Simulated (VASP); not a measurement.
A run of VASP 6.6.1:

INCAR

```
  PREC = Accurate
  ENCUT = 600
  EDIFF = 1E-6
  ISMEAR = 0
  SIGMA = 0.2
  LREAL = F
  LASPH = T
  NELM = 120
  ALGO = Normal
  ISIF = 2
  LWAVE = F
  LCHARG = F
  GGA = PE
  NBANDS = 18
  GGA_COMPAT = F
```

The input KPOINTS:

```
regular mesh
0
Gamma
  6 6 4
```

POSCAR

```
SnC2
1.0
    3.3485679200     -0.0000000027      0.0000000000
   -1.6742839577      2.8999448864      0.0000000000
    0.0000000000      0.0000000000      5.4212738780
Sn C
1 2
Direct
    0.0000000000      0.0000000000      0.0000000000
    0.0000000000      0.0000000000      0.6131216577
    0.0000000000      0.0000000000      0.3868783423
```

Potentials or basis: VASP PAW PBE potentials, release 64 (Sn_d, C).

Command:

```bash
$ cat potpaw_PBE.64/Sn_d/POTCAR potpaw_PBE.64/C/POTCAR > POTCAR
$ mpirun -np 1 vasp_std > vasp.out
```

Hardware: 1 thread of Intel Xeon 8481C (shared host).

Problem. Estimate the wall time of this run.

Solution. It took 22 s on 1 thread of Intel Xeon 8481C (shared host), peak memory 0.19 GiB. Counts: scf iterations 14, k points 21.
